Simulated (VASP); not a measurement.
# Ge5H4 in VASP: single point with PBEsol

Aim: the single point of Ge5H4 with PBEsol.

Program: VASP 6.6.1. These are calculated values, not measurements. Logs are shortened: lines on timing, memory, paths and dates and some standing lists are left out, and cuts for length are marked.

### Step 1. The cell of the first run

The cell holds a wire or tube with vacuum around it, 27 atoms: a = 20.600 Å, b = 20.600 Å, c = 4.013 Å, α = 90.00°, β = 90.00°, γ = 90.00°.

### Step 2. Single point, PBEsol

The input, INCAR:

```
PREC = Accurate
ENCUT = 520
EDIFF = 1E-6
ISMEAR = -1
SIGMA = 0.05
LREAL = Auto
LASPH = T
NELM = 60
ALGO = Normal
ISIF = 2
LWAVE = F
LCHARG = F
GGA = PS
NBANDS = 130
KPAR = 2
NCORE = 2
```

The input, KPOINTS:

```
Automatic mesh
0
Gamma
  1 1 8
```

The input, POSCAR:

```
Ge5H4
1.0
   14.5664000000    -14.5664000000      0.0000000000
    0.0000000000      0.0000000000     20.6000000000
   -2.8377960000     -2.8377960000      0.0000000000
Ge H
15 12
Direct
    0.3068960000      0.5000470000      0.0012160000
    0.6930550000      0.5000590000      0.0008130000
    0.4999960000      0.2957540000      0.5006070000
    0.4999680000      0.5706450000      0.5010790000
    0.4999620000      0.5018990000      0.0010790000
    0.3069370000      0.5666240000      0.5012010000
    0.6930200000      0.5666380000      0.5008190000
    0.5950470000      0.3649730000      0.5006610000
    0.5982380000      0.6371270000      0.5010470000
    0.5962680000      0.4325600000      0.0006930000
    0.6059760000      0.7035260000      0.0010390000
    0.4049360000      0.3649660000      0.5013630000
    0.4017090000      0.6371320000      0.5010110000
    0.4036630000      0.4325550000      0.0013210000
    0.3938700000      0.7035160000      0.0010160000
    0.2463750000      0.4552530000      0.0013190000
    0.7535400000      0.4552130000      0.0011410000
    0.4999200000      0.2507610000      0.1952900000
    0.5000890000      0.2505140000      0.8049770000
    0.2456120000      0.6104130000      0.5010360000
    0.7543610000      0.6104020000      0.5006450000
    0.6574740000      0.3227990000      0.5006090000
    0.5536110000      0.7572000000      0.0009790000
    0.6731650000      0.7370300000      0.0010550000
    0.3424960000      0.3228100000      0.5011910000
    0.3265990000      0.7368550000      0.0012840000
    0.4461400000      0.7572780000      0.0013560000
```

Potentials or basis: VASP PAW PBE potentials, release 64 (Ge_d, H).

Run with:

```
$ cat potpaw_PBE.64/Ge_d/POTCAR potpaw_PBE.64/H/POTCAR > POTCAR
$ mpirun -np 4 vasp_std > vasp.out
```

OUTCAR:

```text
PREC = Accurate
   ENCUT = 520
   EDIFF = 1E-6
   ISMEAR = -1
   LREAL = Auto
   LASPH = T
   NELM = 60
   ISIF = 2
   GGA = PS

 ion  position               nearest neighbor table
   1  0.307  0.500  0.001-  16 1.55  14 2.43   6 2.43   6 2.43
   2  0.693  0.500  0.001-  17 1.55   7 2.43   7 2.43  10 2.43
   3  0.500  0.296  0.501-  18 1.54  19 1.54   8 2.42  12 2.42
   4  0.500  0.571  0.501-  13 2.44   9 2.44   5 2.46   5 2.46
   5  0.500  0.502  0.001-  14 2.44  10 2.44   4 2.46   4 2.46
   6  0.307  0.567  0.501-  20 1.55   1 2.43   1 2.43  13 2.43
   7  0.693  0.567  0.501-  21 1.55   2 2.43   2 2.43   9 2.43
   8  0.595  0.365  0.501-  22 1.55   3 2.42  10 2.44  10 2.44
   9  0.598  0.637  0.501-   7 2.43  11 2.43  11 2.43   4 2.44
  10  0.596  0.433  0.001-   2 2.43   8 2.44   8 2.44   5 2.44
  11  0.606  0.704  0.001-  23 1.54  24 1.55   9 2.43   9 2.43
  12  0.405  0.365  0.501-  25 1.55   3 2.42  14 2.44  14 2.44
  13  0.402  0.637  0.501-   6 2.43  15 2.43  15 2.43   4 2.44
  14  0.404  0.433  0.001-   1 2.43  12 2.44  12 2.44   5 2.44
  15  0.394  0.704  0.001-  27 1.54  26 1.55  13 2.43  13 2.43
  16  0.246  0.455  0.001-   1 1.55
  17  0.754  0.455  0.001-   2 1.55
  18  0.500  0.251  0.195-   3 1.54
  19  0.500  0.251  0.805-   3 1.54
  20  0.246  0.610  0.501-   6 1.55
  21  0.754  0.610  0.501-   7 1.55
  22  0.657  0.323  0.501-   8 1.55
  23  0.554  0.757  0.001-  11 1.54
  24  0.673  0.737  0.001-  11 1.55
  25  0.342  0.323  0.501-  12 1.55
  26  0.327  0.737  0.001-  15 1.55
  27  0.446  0.757  0.001-  15 1.54

  LATTYP: Found a simple tetragonal cell.
 ALAT       =    20.6000004350
 C/A-ratio  =     0.1948179372

  Lattice vectors:

 A1 = (  14.5664000000, -14.5664000000,   0.0000000000)
 A2 = (   0.0000000000,   0.0000000000,  20.6000000000)
 A3 = (  -2.8377960000,  -2.8377960000,   0.0000000000)

Analysis of symmetry for initial positions (statically):
=====================================================================
 Subroutine PRICEL returns:
 Original cell was already a primitive cell.

 Routine SETGRP: Setting up the symmetry group for a
 simple tetragonal supercell.

 Subroutine GETGRP returns: Found  1 space group operations
 (whereof  1 operations were pure point group operations)
 out of a pool of 16 trial point group operations.

The static configuration has the point symmetry C_1 .

Analysis of symmetry for dynamics (positions and initial velocities):
=====================================================================
 Subroutine PRICEL returns:
 Original cell was already a primitive cell.

 Routine SETGRP: Setting up the symmetry group for a
 simple tetragonal supercell.

 Subroutine GETGRP returns: Found  1 space group operations
 (whereof  1 operations were pure point group operations)
 out of a pool of 16 trial point group operations.

The dynamic configuration has the point symmetry C_1 .

 Subroutine INISYM returns: Found  1 space group operations
 (whereof  1 operations are pure point group operations),
 and found     1 'primitive' translations

----------------------------------------------------------------------------------------

                                     Primitive cell

  volume of cell :    1703.0626

  direct lattice vectors                    reciprocal lattice vectors
    14.566400000-14.566400000  0.000000000     0.034325571 -0.034325571  0.000000000
     0.000000000  0.000000000 20.600000000     0.000000000  0.000000000  0.048543689
    -2.837796000 -2.837796000  0.000000000    -0.176193074 -0.176193074  0.000000000

  length of vectors
    20.600000435 20.600000000  4.013249590     0.048543688  0.048543689  0.249174635

  position of ions in fractional coordinates (direct lattice)
     0.306896000  0.500047000  0.001216000
     0.693055000  0.500059000  0.000813000
     0.499996000  0.295754000  0.500607000
     0.499968000  0.570645000  0.501079000
     0.499962000  0.501899000  0.001079000
     0.306937000  0.566624000  0.501201000
[... 19 lines left out ...]
     0.326599000  0.736855000  0.001284000
     0.446140000  0.757278000  0.001356000

  ion indices of the primitive-cell ions
   primitive index   ion index
                 1           1
                 2           2
                 3           3
                 4           4
                 5           5
                 6           6
[... 19 lines left out ...]
                26          26
                27          27

----------------------------------------------------------------------------------------

 KPOINTS: Automatic mesh

Automatic generation of k-mesh.
 Grid dimensions read from file:
 generate k-points for:    1    1    8

 Generating k-lattice:

  Cartesian coordinates                     Fractional coordinates (reciprocal lattice)
     0.034325571 -0.034325571  0.000000000     1.000000000  0.000000000  0.000000000
     0.000000000  0.000000000  0.048543689     0.000000000  1.000000000  0.000000000
    -0.022024134 -0.022024134  0.000000000     0.000000000  0.000000000  0.125000000

  Length of vectors
     0.048543688  0.048543689  0.031146829

  Shift w.r.t. Gamma in fractional coordinates (k-lattice)
     0.000000000  0.000000000  0.000000000

 Subroutine IBZKPT returns following result:
 ===========================================

 Found      5 irreducible k-points:

 Following reciprocal coordinates:
            Coordinates               Weight
  0.000000  0.000000  0.000000      1.000000
  0.000000  0.000000  0.125000      2.000000
  0.000000  0.000000  0.250000      2.000000
  0.000000  0.000000  0.375000      2.000000
  0.000000  0.000000  0.500000      1.000000
   k-points           NKPTS =      5   k-points in BZ     NKDIM =      5   number of bands    NBANDS=    130
   number of dos      NEDOS =    301   number of ions     NIONS =     27
   total plane-waves  NPLWV = 768000
   dimension x,y,z NGX =   160 NGY =  160 NGZ =   30
   dimension x,y,z NGXF=   320 NGYF=  320 NGZF=   60
   ions per type =              15  12
   NGX,Y,Z   is equivalent  to a cutoff of  12.91, 12.91, 12.43 a.u.
   NGXF,Y,Z  is equivalent  to a cutoff of  25.82, 25.82, 24.85 a.u.
 SYSTEM =  unknown system
   PREC   = accura    normal or accurate (medium, high low for compatibility)
   ISTART =      0    job   : 0-new  1-cont  2-samecut
   ICHARG =      2    charge: 1-file 2-atom 10-const
   ISPIN  =      1    spin polarized calculation?
   LNONCOLLINEAR =      F non collinear calculations
   LSORBIT =      F    spin-orbit coupling
   LASPH  =      T    aspherical Exc in radial PAW
   ENCUT  =  520.0 eV  38.22 Ry    6.18 a.u.  38.30 38.30  7.46*2*pi/ulx,y,z
   NELM   =     60;   NELMIN=  2; NELMDL= -5     # of ELM steps
   EDIFF  = 0.1E-05   stopping-criterion for ELM
   LREAL  =      T    real-space projection
   EDIFFG = 0.1E-04   stopping-criterion for IOM
   NSW    =      0    number of steps for IOM
   IBRION =     -1    ionic relax: 0-MD 1-quasi-New 2-CG
   NFREE  =      0    steps in history (QN), initial steepest desc. (CG)
   ISIF   =      2    stress and relaxation
   ISYM   =      2    0-nonsym 1-usesym 2-fastsym
   POTIM  = 0.5000    time-step for ionic-motion
   TEBEG  =    0.0;   TEEND  =   0.0 temperature during run
   PSTRESS=    0.0 pullay stress
   NELECT =     222.0000    total number of electrons
   NUPDOWN=      -1.0000    fix difference up-down
   EMIN   =  10.00;   EMAX   =-10.00  energy-range for DOS
   EFERMI =   0.00;   METHOD = LEGACY
   ISMEAR =    -1;   SIGMA  =   0.05  broadening in eV -4-tet -1-fermi 0-gaus
   EFERMI_NEDOS =   21; number of points for ismear=-14 and -15
   IALGO  =     38    algorithm
   IMIX   =      4    mixing-type and parameters
     AMIX     =   0.40;   BMIX     =  1.00
     AMIX_MAG =   1.60;   BMIX_MAG =  1.00
  volume/ion in A,a.u.               =      63.08       425.66
  Fermi-wavevector in a.u.,A,eV,Ry     =   0.830072  1.568608  9.374673  0.689019
  Thomas-Fermi vector in A             =   1.942727
   LORBIT       =      0    0 simple, 1 ext, 2 COOP (PROOUT), +10 PAW based schemes
   GGA     = PS    functional components
   LHFCALC =     F    Hartree Fock is set to
   AEXX    =    0.0000 exact exchange contribution
   IVDW    =     0    specifies the selected vdW correction
   LEPSILON=     F    determine dielectric tensor
   LRPA    =     F    only Hartree local field effects (RPA)
 non-spin polarized calculation
  energy-cutoff  :      520.00
  volume of cell :     1703.06
 maximum number of plane-waves:     45963
 NGX is ok and might be reduce to   160

 number of electron     221.9999905 magnetization

 Free energy of the ion-electron system (eV)
  ---------------------------------------------------
  ext. energy  EPLUGINS =         0.00000000
  ---------------------------------------------------
  free energy    TOTEN  =      -110.32574224 eV

  energy without entropy =     -110.32574220  energy(sigma->0) =     -110.32574222

 E-fermi :  -2.0645     XC(G=0):  -2.9073

 val. band max:       -2.8785076513   @ k =   0.0000   0.0000   0.0000
 cond. band min:      -1.2322577703   @ k =   0.0000   0.0000   0.0000
 fundamental gap:      1.6462498810
 Fermi energy:        -2.0644520960

 k-point     1 :       0.0000    0.0000    0.0000
  band No.  band energies     occupation
      1     -27.0320      2.00000
      2     -27.0204      2.00000
      3     -27.0160      2.00000
      4     -26.9916      2.00000
      5     -26.9805      2.00000
      6     -26.9735      2.00000
[... 115 lines left out ...]
    122       0.8146      0.00000
    123       0.8874      0.00000

 k-point     2 :       0.0000    0.0000    0.1250
  band No.  band energies     occupation
      1     -27.0372      2.00000
      2     -27.0206      2.00000
      3     -27.0172      2.00000
      4     -26.9952      2.00000
      5     -26.9853      2.00000
      6     -26.9830      2.00000
[... 115 lines left out ...]
    122       0.6474      0.00000
    123       0.6696      0.00000

 k-point     3 :       0.0000    0.0000    0.2500
  band No.  band energies     occupation
      1     -27.0429      2.00000
      2     -27.0222      2.00000
      3     -27.0200      2.00000
      4     -27.0027      2.00000
      5     -26.9927      2.00000
      6     -26.9926      2.00000
[... 115 lines left out ...]
    122       1.0084      0.00000
    123       1.2208      0.00000

 k-point     4 :       0.0000    0.0000    0.3750
  band No.  band energies     occupation
      1     -27.0415      2.00000
      2     -27.0260      2.00000
      3     -27.0221      2.00000
      4     -27.0098      2.00000
      5     -26.9954      2.00000
      6     -26.9936      2.00000
[... 115 lines left out ...]
    122       0.8677      0.00000
    123       1.3465      0.00000

 k-point     5 :       0.0000    0.0000    0.5000
  band No.  band energies     occupation
      1     -27.0368      2.00000
      2     -27.0308      2.00000
      3     -27.0224      2.00000
      4     -27.0127      2.00000
      5     -26.9932      2.00000
      6     -26.9925      2.00000
[... 115 lines left out ...]
    122       1.1639      0.00000
    123       1.2395      0.00000
 [bands above 123 left out]

------------------------ aborting loop because EDIFF is reached ----------------------------------------

  FORCE on cell =-STRESS in cart. coord.  units (eV):
  Direction    XX          YY          ZZ          XY          YZ          ZX
  --------------------------------------------------------------------------------------
  -------------------------------------------------------------------------------------
  Total        0.2534931      0.2615459     -0.4166620      0.8666536     -0.0041772      0.0017688
  in kB        0.2384768      0.2460525     -0.3919799      0.8153152     -0.0039298      0.0016640
  external PRESSURE =       0.0308498 kB  Pullay stress =       0.0000000 kB

 VOLUME and BASIS-vectors are now :
 -----------------------------------------------------------------------------
  energy-cutoff  :      520.00
  volume of cell :     1703.06
      direct lattice vectors                 reciprocal lattice vectors
    14.566400000-14.566400000  0.000000000     0.034325571 -0.034325571  0.000000000
     0.000000000  0.000000000 20.600000000     0.000000000  0.000000000  0.048543689
    -2.837796000 -2.837796000  0.000000000    -0.176193074 -0.176193074  0.000000000

 POSITION                                       TOTAL-FORCE (eV/Angst)
 -----------------------------------------------------------------------------------
      4.46692     -4.47382     10.30097        -0.012969      0.012366     -0.016725
     10.09301    -10.09762     10.30122         0.009455     -0.010866     -0.019266
      5.86252     -8.70376      6.09253         0.000295      0.000403     -0.030745
      5.86077     -8.70469     11.75529         0.000442     -0.001494     -0.007902
      7.27958     -7.28571     10.33912         0.000372      0.000235     -0.001557
      3.04866     -5.89327     11.67245        -0.018258      0.018180      0.002946
[... 19 lines left out ...]
      4.75373     -4.76102     15.17921         0.019876     -0.017754     -0.010863
      6.49481     -6.50250     15.59993        -0.017399      0.019699     -0.022437
 -----------------------------------------------------------------------------------
    total drift:                               -0.006656     -0.008183      0.000573

  FREE ENERGIE OF THE ION-ELECTRON SYSTEM (eV)
  ---------------------------------------------------
  free  energy   TOTEN  =      -110.3257422376 eV

  energy  without entropy=     -110.3257421999  energy(sigma->0) =     -110.32574222
```

It took 19 min on 4 MPI ranks of Oxide Virtual Turin-like, shared host; peak memory 0.99 GiB.

What came out:

```
Free energy            : -110.3257 eV
Largest force          : 0.035 eV/Å
Band gap on the k mesh : 1.65 eV
```

Forces in eV/Å, atoms in the order of the input:
```
Ge  -0.013  0.012 -0.017
Ge   0.009 -0.011 -0.019
Ge   0.000  0.000 -0.031
Ge   0.000 -0.001 -0.008
Ge   0.000  0.000 -0.002
Ge  -0.018  0.018  0.003
Ge   0.019 -0.019  0.001
Ge   0.011 -0.012 -0.014
Ge   0.004 -0.004  0.011
Ge   0.004 -0.005  0.001
Ge   0.004 -0.004  0.033
Ge  -0.013  0.013 -0.014
Ge  -0.006  0.004  0.010
Ge  -0.002  0.000 -0.002
Ge  -0.005  0.002  0.032
H    0.016 -0.015  0.015
H   -0.014  0.016  0.017
H   -0.015 -0.015  0.021
H    0.015  0.016  0.021
H    0.021 -0.021 -0.008
H   -0.021  0.021 -0.007
H   -0.016  0.016  0.013
H    0.018 -0.018 -0.024
H   -0.018  0.019 -0.012
H    0.016 -0.016  0.012
H    0.020 -0.018 -0.011
H   -0.017  0.020 -0.022
```

Levels at points of the mesh, in eV from the valence-band top:
| k point | band 109 | band 110 | band 111 | band 112 | band 113 | band 114 |
| --- | --- | --- | --- | --- | --- | --- |
| (0.00, 0.00, 0.00) | -0.86 | -0.31 | 0.00 | 1.65 | 1.71 | 1.74 |
| (0.00, 0.00, 0.50) | -1.60 | -1.53 | -1.51 | 2.21 | 2.29 | 2.39 |

Caveat: the PAW data sets were made with another functional, which shifts forces and pressure a little.
